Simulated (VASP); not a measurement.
A run of VASP 6.6.1 is set up as follows.

INCAR

```
ALGO = Normal
EDIFF = 1E-7
ENCUT = 520
GGA = PS
ISIF = 2
ISMEAR = -1
LASPH = T
LCHARG = T
LELF = T
LREAL = Auto
LVHAR = T
LWAVE = F
NBANDS = 78
NELM = 100
PREC = Accurate
SIGMA = 0.039
```

KPOINTS

```
k-points
0
Gamma
  2 2 2
```

File POSCAR:

```
KScS2
1.0
    8.0590050000      0.0000000000      0.0000000000
    0.0000000000      8.0590050000      0.0000000000
    0.0000000000      0.0000000000      5.4576950000
K S Sc
4 8 4
Direct
   -0.0059553258      0.0041703659      0.0008758276
   -0.0062434506      0.5033343446      0.0051290884
    0.4976856324     -0.0057091415      0.0026522186
    0.4986832742      0.4955732128      0.0024448050
    0.0041039806      0.0016484665      0.4783528578
    0.2416692880      0.2542189762     -0.0120644338
    0.0066601274      0.4960841940      0.5106877537
    0.2448982225      0.7434955060      0.0141235448
    0.5028361442      0.0021026169      0.4913042960
    0.7422192938      0.2423208572     -0.0064213922
    0.4953821222      0.5154050655      0.4909317945
    0.7437655145      0.7481181610      0.0040081023
    0.2623487639      0.2493620490      0.5135539820
    0.2529955001      0.7558356149      0.4970812770
    0.7524653478      0.2502182341      0.5117515728
    0.7610851464      0.7602324356      0.4813645687
```

Potentials or basis: VASP PAW PBE potentials, release 64 (K_sv, S, Sc_sv).

The run is started by

```bash
$ cat potpaw_PBE.64/K_sv/POTCAR potpaw_PBE.64/S/POTCAR potpaw_PBE.64/Sc_sv/POTCAR > POTCAR
$ mpirun -np 1 vasp_std > vasp.out
```

Task: What does it give for the largest force?

Result: 1.304 eV/Å.

Task: Estimate the band gap on the k mesh.

Result: 0.09 eV.

Stress tensor (GPa, compression positive):
```
-1.65 -0.02  0.05
-0.02 -1.74  0.00
 0.05  0.00  0.43
```

Caveat: the k points lie up to 0.58 Å⁻¹ apart; the atoms stand as in a frame of molecular dynamics; the PAW data sets were made with another functional, which shifts forces and pressure a little. A k mesh can miss the band edges.

Timing: the PBEsol single point behind this (16 atoms in its input) needed 4.6 min on one MPI rank of Intel Xeon 6975P-C (Granite Rapids). The host was shared with other jobs.
